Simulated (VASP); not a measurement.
Input of a VASP 6.6.1 run:

INCAR

```
ALGO = Normal
EDIFF = 1E-7
EDIFFG = -0.01
ENCUT = 750
GGA = PE
GGA_COMPAT = F
IBRION = 2
ISIF = 3
ISMEAR = 0
LASPH = T
LCHARG = F
LREAL = F
LWAVE = F
NELM = 120
NELMIN = 4
NSW = 80
PREC = Accurate
SIGMA = 0.02
```

Contents of KPOINTS:

```
k-points
0
Gamma
  9 9 9
```

File POSCAR:

```
Li2S
1.0
    2.1008183220      1.2129080238      3.4285118596
   -2.1008183220      1.2129080238      3.4285118596
    0.0000000000     -2.4258160475      3.4285118596
Li S
2 1
Direct
    0.7499250918      0.7499250918      0.7499250918
    0.2500749082      0.2500749082      0.2500749082
    0.0000000000      0.0000000000      0.0000000000
```

Potentials or basis: VASP PAW PBE potentials, release 64 (Li_sv, S).

Launch:

```bash
$ cat potpaw_PBE.64/Li_sv/POTCAR potpaw_PBE.64/S/POTCAR > POTCAR
$ mpirun -np 1 vasp_std > vasp.out
```

(1) What does it give for the band gap on the k mesh?

(2) Estimate the space group after relaxing (to 0.1 Å).

(3) Estimate the relaxed cell.

(4) What does it give for the relaxed volume?

## Answers

(1) 3.48 eV (least direct gap 4.26 eV).

(2) Fm-3m (No. 225).

(3) a = 4.031 Å, b = 4.031 Å, c = 4.031 Å, α = 60.01°, β = 60.01°, γ = 60.01°.

(4) 15.44 Å³/atom.

Caveat: an odd mesh through Γ misses points on the zone boundary, where band edges can lie.

Cost: the PBE cell relaxation behind this (3 atoms in its input) needed 89 s on one MPI rank of Intel Xeon 6975P-C (Granite Rapids). The host was shared, so the time is rough.
